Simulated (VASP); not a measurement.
Set up this calculation in VASP 6.6.1, as the native input.

- Task: single point
- Functional: LDA
- Potentials or basis: VASP PAW LDA potentials, release 64 (Ag, Br)
- Cutoff: 500 eV
- k mesh: 4 × 4 × 4
- Occupations: gaussian, width 0.01 eV
- Spin: no spin polarisation
- Dipole correction: no
- Further INCAR settings: ALGO = Normal; EDIFF = 1e-06; NBANDS = 16

The structure of AgBr lies in POSCAR:

```
AgBr
1.0
    0.0000000000      2.8701500000      2.8701500000
    2.8701500000      0.0000000000      2.8701500000
    2.8701500000      2.8701500000      0.0000000000
Ag Br
1 1
Direct
    0.0000000000      0.0000000000      0.0000000000
    0.5000000000      0.5000000000      0.5000000000
```

These files were run (other wordings do the same):

INCAR

```
SYSTEM = AgBr
ALGO = Normal
EDIFF = 1E-6
ENCUT = 500
GGA_COMPAT = .FALSE.
ISIF = 2
ISMEAR = 0
LASPH = .TRUE.
LCHARG = .FALSE.
LREAL = .FALSE.
LWAVE = .FALSE.
NBANDS = 16
NELM = 120
PREC = Accurate
SIGMA = 0.01
```

KPOINTS

```
k-points
0
G
  4 4 4
  0 0 0
```

Potentials or basis: VASP PAW LDA potentials, release 64 (Ag, Br).

Launch:

```console
$ cat potpaw_LDA.64/Ag/POTCAR potpaw_LDA.64/Br/POTCAR > POTCAR
$ mpirun -np 1 vasp_std > vasp.out
```

Results of the run:

```yaml
Pressure: -3.8 GPa
Band_gap_on_the_k_mesh: 0.40 eV, indirect (least direct gap 2.32 eV)
```

Caveat: the k points lie up to 0.47 Å⁻¹ apart.

Wall time 3.5 s on 1 thread of Intel(R) Xeon(R) 6975P-C (Granite Rapids), with other jobs on the host, peak memory 0.14 GiB.
